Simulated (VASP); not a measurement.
# C in VASP: single point with PBEsol

Aim: the single point of C with PBEsol.

Program: VASP 6.6.1. These are calculated values, not measurements. Logs are shortened: lines on timing, memory, paths and dates and some standing lists are left out, and cuts for length are marked.

**1. The cell of the first run**

The cell holds a slab with vacuum, 8 atoms: a = 4.917 Å, b = 4.917 Å, c = 21.836 Å, α = 90.00°, β = 90.00°, γ = 120.00°.

**2. Single point, PBEsol**

Contents of INCAR:

```
SYSTEM = C
  ALGO = Normal
  DIPOL = 0.5 0.5 0.700
  EDIFF = 1E-6
  ENCUT = 520
  GGA = PS
  GGA_COMPAT = .False.
  IDIPOL = 3
  ISIF = 2
  ISMEAR = 0
  LASPH = .True.
  LCHARG = .False.
  LDIPOL = .True.
  LREAL = .False.
  LWAVE = .False.
  NBANDS = 26
  NELM = 120
  NELMDL = -8
  PREC = Accurate
  SIGMA = 0.04
```

Contents of KPOINTS:

```
k-points
0
Gamma
  9 9 1
  0 0 0
```

Contents of POSCAR:

```
C
1.0
    4.9173767919      0.0000000000      0.0000000000
   -2.4586883960      4.2585732218      0.0000000000
    0.0000000000      0.0000000000     21.8358515738
C
8
Direct
    0.4999721007      0.6666007881      0.7003048033
    0.4999620208      0.1666945660      0.7003048033
    1.0000000000      0.6666666667      0.7002210354
    1.0000658785      0.1667046459      0.7003048033
    0.6666007881      0.4999721007      0.7003048033
    0.6666666667      1.0000000000      0.7002210354
    0.1666945660      0.4999620208      0.7003048033
    0.1667046459      1.0000658785      0.7003048033
```

Potentials or basis: VASP PAW PBE potentials, release 64 (C).

Launch:

```sh
$ cat potpaw_PBE.64/C/POTCAR > POTCAR
$ mpirun -np 1 vasp_std > vasp.out
```

OUTCAR:

```text
SYSTEM = C
   EDIFF = 1E-6
   ENCUT = 520
   GGA = PS
   ISIF = 2
   ISMEAR = 0
   LASPH = .True.
   LREAL = .False.
   NELM = 120
   NELMDL = -8
   PREC = Accurate

 ion  position               nearest neighbor table
   1  0.500  0.667  0.700-   5 1.42   7 1.42   6 1.42
   2  0.500  0.167  0.700-   8 1.42   5 1.42   6 1.42
   3  0.000  0.667  0.700-   8 1.42   5 1.42   7 1.42
   4  0.000  0.167  0.700-   7 1.42   8 1.42   6 1.42
   5  0.667  0.500  0.700-   1 1.42   2 1.42   3 1.42
   6  0.667  0.000  0.700-   4 1.42   2 1.42   1 1.42
   7  0.167  0.500  0.700-   4 1.42   1 1.42   3 1.42
   8  0.167  0.000  0.700-   2 1.42   4 1.42   3 1.42

  LATTYP: Found a hexagonal cell.
 ALAT       =     4.9173767919
 C/A-ratio  =     4.4405487921

  Lattice vectors:

 A1 = (   4.9173767919,   0.0000000000,   0.0000000000)
 A2 = (  -2.4586883960,   4.2585732218,   0.0000000000)
 A3 = (   0.0000000000,   0.0000000000,  21.8358515738)

Analysis of symmetry for initial positions (statically):
=====================================================================
 Subroutine PRICEL returns:
 Original cell was already a primitive cell.

 Routine SETGRP: Setting up the symmetry group for a
 hexagonal supercell.

 Subroutine GETGRP returns: Found  6 space group operations
 (whereof  2 operations were pure point group operations)
 out of a pool of 24 trial point group operations.

The static configuration has the point symmetry C_1h.
 The point group associated with its full space group is C_3v.

Analysis of symmetry for dynamics (positions and initial velocities):
=====================================================================
 Subroutine PRICEL returns:
 Original cell was already a primitive cell.

 Routine SETGRP: Setting up the symmetry group for a
 hexagonal supercell.

 Subroutine GETGRP returns: Found  6 space group operations
 (whereof  2 operations were pure point group operations)
 out of a pool of 24 trial point group operations.

The dynamic configuration has the point symmetry C_1h.
 The point group associated with its full space group is C_3v.

 Subroutine INISYM returns: Found  6 space group operations
 (whereof  2 operations are pure point group operations),
 and found     1 'primitive' translations

----------------------------------------------------------------------------------------

                                     Primitive cell

[... 101 lines left out ...]
   NUPDOWN=      -1.0000    fix difference up-down
   EMIN   =  10.00;   EMAX   =-10.00  energy-range for DOS
   EFERMI =   0.00;   METHOD = LEGACY
   ISMEAR =     0;   SIGMA  =   0.04  broadening in eV -4-tet -1-fermi 0-gaus
   EFERMI_NEDOS =   21; number of points for ismear=-14 and -15
   IALGO  =     38    algorithm
   IMIX   =      4    mixing-type and parameters
     AMIX     =   0.40;   BMIX     =  1.00
     AMIX_MAG =   1.60;   BMIX_MAG =  1.00
  volume/ion in A,a.u.               =      57.16       385.72
  Fermi-wavevector in a.u.,A,eV,Ry     =   0.674635  1.274875  6.192453  0.455132
  Thomas-Fermi vector in A             =   1.751412
   LORBIT       =      0    0 simple, 1 ext, 2 COOP (PROOUT), +10 PAW based schemes
   GGA     = PS    functional components
   LHFCALC =     F    Hartree Fock is set to
   AEXX    =    0.0000 exact exchange contribution
   IVDW    =     0    specifies the selected vdW correction
   LEPSILON=     F    determine dielectric tensor
   LRPA    =     F    only Hartree local field effects (RPA)
 non-spin polarized calculation
 Gauss-broadening in eV      SIGMA  =   0.04
  energy-cutoff  :      520.00
  volume of cell :      457.26
 maximum number of plane-waves:     12334
 NGX is ok and might be reduce to    40

 dipolmoment           0.000000      0.000000     -0.000002 electrons x Angstroem

 number of electron      32.0000002 magnetization

 dipolmoment           0.000000      0.000000      0.000007 electrons x Angstroem

 Free energy of the ion-electron system (eV)
  ---------------------------------------------------
  ext. energy  EPLUGINS =         0.00000000
  ---------------------------------------------------
  free energy    TOTEN  =       -77.12852819 eV

  energy without entropy =      -77.12741374  energy(sigma->0) =      -77.12797097

 E-fermi :  -2.9202     XC(G=0):  -1.9756

 val. band max:       -2.9201621938   @ k =   0.3333   0.3333   0.0000
 cond. band min:      -2.9201621158   @ k =   0.3333   0.3333   0.0000
 fundamental gap:      0.0000000780
 Fermi energy:        -2.9201621547

 k-point     1 :       0.0000    0.0000    0.0000
  band No.  band energies     occupation
      1     -22.4758      2.00000
      2     -17.1614      2.00000
      3     -17.1614      2.00000
      4     -17.1552      2.00000
      5     -16.2178      2.00000
      6     -16.2141      2.00000
[... 337 lines left out ...]
     25       3.9596      0.00000
     26       3.9596      0.00000

------------------------ aborting loop because EDIFF is reached ----------------------------------------

 vacuum level on the upper side and lower side of the slab       (xc-potential included)        -0.006        -0.006

  FORCE on cell =-STRESS in cart. coord.  units (eV):
  Direction    XX          YY          ZZ          XY          YZ          ZX
  --------------------------------------------------------------------------------------
  -------------------------------------------------------------------------------------
  Total        0.4913127      0.4913127     -0.0411101     -0.0000000     -0.0000000      0.0000000
  in kB        1.7214755      1.7214755     -0.1440426     -0.0000000     -0.0000000      0.0000000
  external PRESSURE =       1.0996361 kB  Pullay stress =       0.0000000 kB

 VOLUME and BASIS-vectors are now :
 -----------------------------------------------------------------------------
  energy-cutoff  :      520.00
  volume of cell :      457.26
      direct lattice vectors                 reciprocal lattice vectors
     4.917376792  0.000000000  0.000000000     0.203360459  0.117410216  0.000000000
    -2.458688396  4.258573222  0.000000000     0.000000000  0.234820431  0.000000000
     0.000000000  0.000000000 21.835851574     0.000000000  0.000000000  0.045796245

 POSITION                                       TOTAL-FORCE (eV/Angst)
 -----------------------------------------------------------------------------------
      0.81959      2.83877     15.29175        -0.002205      0.022958     -0.007979
      2.04865      0.70988     15.29175         0.020985     -0.009570     -0.007979
     -1.63913      2.83905     15.28992        -0.000000     -0.000000      0.023936
     -0.40955      0.70992     15.29175        -0.018780     -0.013388     -0.007979
      2.04865      2.12917     15.29175         0.020985      0.009570     -0.007979
      3.27825      0.00000     15.28992        -0.000000      0.000000      0.023936
     -0.40955      2.12912     15.29175        -0.018780      0.013388     -0.007979
      0.81959      0.00028     15.29175        -0.002205     -0.022958     -0.007979
 -----------------------------------------------------------------------------------
    total drift:                                0.000041      0.000070      0.000338

  FREE ENERGIE OF THE ION-ELECTRON SYSTEM (eV)
  ---------------------------------------------------
  free  energy   TOTEN  =       -77.1285281905 eV

  energy  without entropy=      -77.1274137420  energy(sigma->0) =      -77.12797097

 vacuum level on the upper side and lower side of the slab         1.378         1.379
```

stdout:

```text
POSCAR found type information on POSCAR C
 POSCAR found :  1 types and       8 ions
 scaLAPACK will be used
 -----------------------------------------------------------------------------
|                                                                             |
|                                                                             |
|     You enforced a specific xc type in the INCAR file but a different       |
|     I HOPE YOU KNOW WHAT YOU ARE DOING!                                     |
|                                                                             |
 -----------------------------------------------------------------------------

 LDA part: xc-table for (Slater+PW92), standard interpolation
 POSCAR, INCAR and KPOINTS ok, starting setup
 FFT: planning ... GRIDC
 FFT: planning ... GRID_SOFT
 FFT: planning ... GRID
 WAVECAR not read
 entering main loop
```

Run time: 6.6 min. Hardware: 1 thread of Intel Xeon 8481C, shared host; peak memory 0.57 GiB.

Results:

```
Free energy            : -77.1285 eV
Largest force          : 0.024 eV/Å
Band gap on the k mesh : zero (filled and empty bands touch)
```

Forces in eV/Å, atoms in the order of the input:
```
C   -0.002  0.023 -0.008
C    0.021 -0.010 -0.008
C    0.000  0.000  0.024
C   -0.019 -0.013 -0.008
C    0.021  0.010 -0.008
C    0.000  0.000  0.024
C   -0.019  0.013 -0.008
C   -0.002 -0.023 -0.008
```

Levels at points of the mesh, in eV from the Fermi level:
```csv
k point,band 13,band 14,band 15,band 16,band 17,band 18,band 19,band 20
"(0.00, 0.00, 0.00)",-3.00,-2.38,-2.38,-2.38,1.65,1.66,1.66,3.38
```

Caveat: the PAW data sets were made with another functional, which shifts forces and pressure a little.
